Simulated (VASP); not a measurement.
# Mg3O3F in VASP: single point with PBE

Aim: the single point of Mg3O3F with PBE.

Program: VASP 6.6.1. These are calculated values, not measurements. Logs are shortened: lines on timing, memory, paths and dates and some standing lists are left out, and cuts for length are marked.

### Step 1. The cell of the first run

The cell holds a slab with vacuum, 7 atoms: a = 3.009 Å, b = 3.009 Å, c = 21.280 Å, α = 90.00°, β = 90.00°, γ = 90.00°.

### Step 2. Single point, PBE, collinear spin

INCAR reads:

```
PREC = Accurate ; ENCUT = 620
EDIFF = 1E-6 ; ISMEAR = 0
SIGMA = 0.05 ; LREAL = False
LASPH = True ; NELM = 200
ALGO = Normal ; ISIF = 2
LWAVE = False ; LCHARG = True
ISPIN = 2 ; MAGMOM = 0 0 0 0 0 0 1
LORBIT = 11 ; LDIPOL = True
IDIPOL = 3 ; DIPOL = 0.5 0.5 0.307
GGA = PE ; LELF = True
LVHAR = True ; LVACPOTAV = True
NBANDS = 40 ; GGA_COMPAT = False
NELMDL = -8
```

KPOINTS reads:

```
Automatic mesh
0
Gamma
  9 9 1
```

POSCAR reads:

```
Mg3O3F
1.0
    3.0085896314      0.0000000000      0.0000000000
    0.0000000000      3.0085896314      0.0000000000
    0.0000000000      0.0000000000     21.2799623077
Mg O F
3 3 1
Direct
    0.5000000000      0.5000000000      0.1879702578
    0.0000000000      0.0000000000      0.2881792351
    0.5000000000      0.5000000000      0.3867964645
    0.0000000000      0.0000000000      0.1879702578
    0.5000000000      0.5000000000      0.2877217412
    0.0000000000      0.0000000000      0.3890966623
    0.0000000000      0.0000000000      0.4215215318
```

Potentials or basis: VASP PAW PBE potentials, release 64 (Mg_sv, O, F).

Started as:

```sh
$ cat potpaw_PBE.64/Mg_sv/POTCAR potpaw_PBE.64/O/POTCAR potpaw_PBE.64/F/POTCAR > POTCAR
$ mpirun -np 1 vasp_std > vasp.out
```

OUTCAR:

```text
PREC = Accurate
   ENCUT = 620
   EDIFF = 1E-6
   ISMEAR = 0
   LREAL = False
   LASPH = True
   NELM = 200
   ISIF = 2
   ISPIN = 2
   LORBIT = 11
   GGA = PE
   NELMDL = -8

 ion  position               nearest neighbor table
   1  0.500  0.500  0.188-   5 2.12   4 2.13   4 2.13   4 2.13   4 2.13
   2  0.000  0.000  0.288-   5 2.13   5 2.13   5 2.13   5 2.13
   3  0.500  0.500  0.387-   5 2.11
   4  0.000  0.000  0.188-   1 2.13   1 2.13   1 2.13   1 2.13
   5  0.500  0.500  0.288-   3 2.11   1 2.12   2 2.13   2 2.13   2 2.13   2 2.13
   6  0.000  0.000  0.389-   7 0.69
   7  0.000  0.000  0.422-   6 0.69

 -----------------------------------------------------------------------------
|                                                                             |
|           W    W    AA    RRRRR   N    N  II  N    N   GGGG   !!!           |
|           W    W   A  A   R    R  NN   N  II  NN   N  G    G  !!!           |
|           W    W  A    A  R    R  N N  N  II  N N  N  G       !!!           |
|           W WW W  AAAAAA  RRRRR   N  N N  II  N  N N  G  GGG   !            |
|           WW  WW  A    A  R   R   N   NN  II  N   NN  G    G                |
|           W    W  A    A  R    R  N    N  II  N    N   GGGG   !!!           |
|                                                                             |
|     The distance between some ions is very small. Please check the          |
|     nearest-neighbor list in the OUTCAR file.                               |
|     I HOPE YOU KNOW WHAT YOU ARE DOING!                                     |
|                                                                             |
 -----------------------------------------------------------------------------

  LATTYP: Found a simple tetragonal cell.
 ALAT       =     3.0085896314
 C/A-ratio  =     7.0730690838

  Lattice vectors:

 A1 = (   3.0085896314,   0.0000000000,   0.0000000000)
 A2 = (   0.0000000000,   3.0085896314,   0.0000000000)
 A3 = (   0.0000000000,   0.0000000000,  21.2799623077)

Analysis of symmetry for initial positions (statically):
=====================================================================
 Subroutine PRICEL returns:
 Original cell was already a primitive cell.

 Routine SETGRP: Setting up the symmetry group for a
 simple tetragonal supercell.

 Subroutine GETGRP returns: Found  8 space group operations
 (whereof  8 operations were pure point group operations)
 out of a pool of 16 trial point group operations.

The static configuration has the point symmetry C_4v.

Analysis of symmetry for dynamics (positions and initial velocities):
=====================================================================
 Subroutine PRICEL returns:
 Original cell was already a primitive cell.

 Routine SETGRP: Setting up the symmetry group for a
 simple tetragonal supercell.

 Subroutine GETGRP returns: Found  8 space group operations
 (whereof  8 operations were pure point group operations)
 out of a pool of 16 trial point group operations.

The dynamic configuration has the point symmetry C_4v.

Analysis of structural, dynamic, and magnetic symmetry:
=====================================================================
 Subroutine PRICEL returns:
 Original cell was already a primitive cell.

 Routine SETGRP: Setting up the symmetry group for a
 simple tetragonal supercell.

 Subroutine GETGRP returns: Found  8 space group operations
 (whereof  8 operations were pure point group operations)
 out of a pool of 16 trial point group operations.

The overall configuration has the point symmetry C_4v.

 Subroutine INISYM returns: Found  8 space group operations
 (whereof  8 operations are pure point group operations),
 and found     1 'primitive' translations

----------------------------------------------------------------------------------------

                                     Primitive cell

  volume of cell :     192.6180

  direct lattice vectors                    reciprocal lattice vectors
     3.008589631  0.000000000  0.000000000     0.332381655  0.000000000  0.000000000
     0.000000000  3.008589631  0.000000000     0.000000000  0.332381655  0.000000000
     0.000000000  0.000000000 21.279962308     0.000000000  0.000000000  0.046992564

  length of vectors
     3.008589631  3.008589631 21.279962308     0.332381655  0.332381655  0.046992564

  position of ions in fractional coordinates (direct lattice)
[... 72 lines left out ...]
   ICHARG =      2    charge: 1-file 2-atom 10-const
   ISPIN  =      2    spin polarized calculation?
   LNONCOLLINEAR =      F non collinear calculations
   LSORBIT =      F    spin-orbit coupling
   LASPH  =      T    aspherical Exc in radial PAW
   ENCUT  =  620.0 eV  45.57 Ry    6.75 a.u.   6.11  6.11 43.20*2*pi/ulx,y,z
   NELM   =    200;   NELMIN=  2; NELMDL= -8     # of ELM steps
   EDIFF  = 0.1E-05   stopping-criterion for ELM
   LREAL  =      F    real-space projection
   EDIFFG = 0.1E-04   stopping-criterion for IOM
   NSW    =      0    number of steps for IOM
   IBRION =     -1    ionic relax: 0-MD 1-quasi-New 2-CG
   NFREE  =      0    steps in history (QN), initial steepest desc. (CG)
   ISIF   =      2    stress and relaxation
   ISYM   =      2    0-nonsym 1-usesym 2-fastsym
   POTIM  = 0.5000    time-step for ionic-motion
   TEBEG  =    0.0;   TEEND  =   0.0 temperature during run
   PSTRESS=    0.0 pullay stress
   NELECT =      55.0000    total number of electrons
   NUPDOWN=      -1.0000    fix difference up-down
   EMIN   =  10.00;   EMAX   =-10.00  energy-range for DOS
   EFERMI =   0.00;   METHOD = LEGACY
   ISMEAR =     0;   SIGMA  =   0.05  broadening in eV -4-tet -1-fermi 0-gaus
   EFERMI_NEDOS =   21; number of points for ismear=-14 and -15
   IALGO  =     38    algorithm
   IMIX   =      4    mixing-type and parameters
     AMIX     =   0.40;   BMIX     =  1.00
     AMIX_MAG =   1.60;   BMIX_MAG =  1.00
  volume/ion in A,a.u.               =      27.52       185.69
  Fermi-wavevector in a.u.,A,eV,Ry     =   1.078028  2.037178 15.811941  1.162145
  Thomas-Fermi vector in A             =   2.213956
   LORBIT       =     11    0 simple, 1 ext, 2 COOP (PROOUT), +10 PAW based schemes
   GGA     = PE    functional components
   LHFCALC =     F    Hartree Fock is set to
   AEXX    =    0.0000 exact exchange contribution
   IVDW    =     0    specifies the selected vdW correction
   LEPSILON=     F    determine dielectric tensor
   LRPA    =     F    only Hartree local field effects (RPA)
 spin polarized calculation
 Gauss-broadening in eV      SIGMA  =   0.05
  energy-cutoff  :      620.00
  volume of cell :      192.62
 maximum number of plane-waves:      6792
   NGX = 13   NGY = 13   NGZ = 87

 dipolmoment           0.000000      0.000000     -0.003013 electrons x Angstroem

 number of electron      54.9999948 magnetization       0.7150004

 dipolmoment           0.000000      0.000000      0.096588 electrons x Angstroem

 Free energy of the ion-electron system (eV)
  ---------------------------------------------------
  ext. energy  EPLUGINS =         0.00000000
  ---------------------------------------------------
  free energy    TOTEN  =        38.08343122 eV

  energy without entropy =       38.08458865  energy(sigma->0) =       38.08400993

 E-fermi :   0.5680     XC(G=0):  -4.5436

 val. band max:        0.5664040426   @ k =   0.0000   0.0000   0.0000
 cond. band min:       0.5839494442   @ k =   0.0000   0.0000   0.0000
 fundamental gap:      0.0175454015
 Fermi energy:         0.5680295613

 spin component 1

 k-point     1 :       0.0000    0.0000    0.0000
  band No.  band energies     occupation
      1     -76.7540      1.00000
      2     -75.6222      1.00000
      3     -75.5450      1.00000
      4     -54.9356      1.00000
      5     -43.5815      1.00000
      6     -43.5815      1.00000
[... 619 lines left out ...]
     38       9.0758      0.00000
     39       9.5934      0.00000
 Fermi energy:         0.5680295613

 spin component 2

 k-point     1 :       0.0000    0.0000    0.0000
  band No.  band energies     occupation
      1     -76.6739      1.00000
      2     -75.6219      1.00000
      3     -75.5448      1.00000
      4     -54.8732      1.00000
      5     -43.5079      1.00000
      6     -43.5079      1.00000
[... 619 lines left out ...]
     38       9.1571      0.00000
     39       9.7485      0.00000
 [bands above 39 left out]

------------------------ aborting loop because EDIFF is reached ----------------------------------------

  FORCE on cell =-STRESS in cart. coord.  units (eV):
  Direction    XX          YY          ZZ          XY          YZ          ZX
  --------------------------------------------------------------------------------------
  -------------------------------------------------------------------------------------
  Total       11.1583424     11.1583424    300.5357225      0.0000000      0.0000000      0.0000000
  in kB       92.8140028     92.8140028   2499.8268016      0.0000000      0.0000000      0.0000000
  external PRESSURE =     895.1516024 kB  Pullay stress =       0.0000000 kB

 VOLUME and BASIS-vectors are now :
 -----------------------------------------------------------------------------
  energy-cutoff  :      620.00
  volume of cell :      192.62
      direct lattice vectors                 reciprocal lattice vectors
     3.008589631  0.000000000  0.000000000     0.332381655  0.000000000  0.000000000
     0.000000000  3.008589631  0.000000000     0.000000000  0.332381655  0.000000000
     0.000000000  0.000000000 21.279962308     0.000000000  0.000000000  0.046992564

 POSITION                                       TOTAL-FORCE (eV/Angst)
 -----------------------------------------------------------------------------------
      1.50429      1.50429      4.00000         0.000000      0.000000      0.226387
      0.00000      0.00000      6.13244         0.000000      0.000000     -0.167845
      1.50429      1.50429      8.23101         0.000000     -0.000000     -3.522238
      0.00000      0.00000      4.00000        -0.000000      0.000000     -0.298776
      1.50429      1.50429      6.12271         0.000000      0.000000     -0.359964
      0.00000      0.00000      8.27996         0.000000      0.000000   -430.290678
      0.00000      0.00000      8.96996         0.000000      0.000000    434.413115
 -----------------------------------------------------------------------------------
    total drift:                                0.000000     -0.000000      0.002090

  FREE ENERGIE OF THE ION-ELECTRON SYSTEM (eV)
  ---------------------------------------------------
  free  energy   TOTEN  =        38.0834312189 eV

  energy  without entropy=       38.0845886462  energy(sigma->0) =       38.08400993

 vacuum level on the upper side and lower side of the slab         4.264         2.329

 total charge

# of ion       s       p       d       tot
------------------------------------------
    1        2.069   5.997   0.032   8.097
    2        2.065   6.002   0.038   8.106
    3        2.156   6.011   0.040   8.207
    4        1.540   3.494   0.000   5.034
    5        1.545   3.535   0.000   5.081
    6        1.708   4.483   0.000   6.191
    7        1.871   5.242   0.000   7.113
--------------------------------------------------
tot         12.955  34.764   0.110  47.829

 magnetization (x)

# of ion       s       p       d       tot
------------------------------------------
    1        0.000   0.000   0.000   0.000
    2        0.000   0.000  -0.000   0.000
    3        0.065   0.017   0.002   0.084
    4        0.000   0.000   0.000   0.000
    5        0.001   0.007   0.000   0.008
    6        0.007   0.038   0.000   0.045
    7        0.010   0.009   0.000   0.019
--------------------------------------------------
tot          0.083   0.072   0.002   0.156
```

Run time: 4.9 min. Hardware: 1 thread of AMD EPYC 9R45 (Zen 5), shared host; peak memory 0.49 GiB.

What came out:

| Item | Value |
| --- | --- |
| Free energy | 38.0834 eV |
| Largest force | 434.413 eV/Å |
| Net moment | 0.72 μB per cell |
| Site moments | Mg +0.00, +0.08 (each value once); O +0.00, +0.01, +0.04; F +0.02 μB |
| Valence electrons inside the program's atomic spheres | Mg 8.10, 8.11, 8.21; O 5.03, 5.08, 6.19; F 7.11 |

Forces on the atoms (eV/Å):
```
Mg     0.000    0.000    0.226
Mg     0.000    0.000   -0.168
Mg     0.000    0.000   -3.522
O      0.000    0.000   -0.299
O      0.000    0.000   -0.360
O      0.000    0.000 -430.291
F      0.000    0.000  434.413
```

Caveat: the standard files for N, O and F lose accuracy on very short bonds; atoms lie so close that the PAW spheres overlap strongly, which falsifies energies and pressures; a moment this small can come from the mesh or the smearing.
